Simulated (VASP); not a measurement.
Set up this calculation in VASP 6.6.1, as the native input.

```yaml
Task: single point
Functional: PBE
Potentials_or_basis: VASP PAW PBE potentials, release 64 (Hf_pv, N)
Cutoff: 600 eV
k_mesh: 4 × 4 × 4
Occupations: gaussian, width 0.1 eV
Spin: no spin polarisation
Dipole_correction: no
Further_INCAR_settings: ALGO = Normal; EDIFF = 1e-06; NBANDS = 30
```

The structure of Hf4N lies in POSCAR:

```
Hf4N
1.0
    4.5111574144      0.0000000000      0.0000000000
    0.0000000000      4.5111574144      0.0000000000
    0.0000000000      0.0000000000      4.5111574144
Hf N
4 1
Direct
    0.0000000000      0.0000000000      0.0000000000
    0.5000000000      0.5000000000      0.0000000000
    0.5000000000      0.0000000000      0.5000000000
    0.0000000000      0.5000000000      0.5000000000
    0.5000000000      0.5000000000      0.5000000000
```

The cell was generated, and may not be a known phase.

The input as run:

INCAR

```
SYSTEM = Hf4N
  PREC = Accurate
  ENCUT = 600
  EDIFF = 1E-6
  ISMEAR = 0
  SIGMA = 0.1
  LREAL = .False.
  LASPH = .True.
  NELM = 120
  ALGO = Normal
  ISIF = 2
  LWAVE = .False.
  LCHARG = .False.
  GGA = PE
  NBANDS = 30
  GGA_COMPAT = .False.
```

KPOINTS

```
regular mesh
0
Gamma
  4 4 4
  0 0 0
```

Potentials or basis: VASP PAW PBE potentials, release 64 (Hf_pv, N).

The run is started by

```sh
$ cat potpaw_PBE.64/Hf_pv/POTCAR potpaw_PBE.64/N/POTCAR > POTCAR
$ mpirun -np 1 vasp_std > vasp.out
```

Results of the run:

```json
{
 "Pressure": "-1.0 GPa",
 "Band gap on the k mesh": "zero (an odd number of electrons rules out a gap without spin polarisation)"
}
```

Caveat: spin-orbit coupling is left out, which moves the levels of the heavy elements.

Wall time 29 s on 1 thread of Intel Xeon 8481C (shared host), peak memory 0.21 GiB.
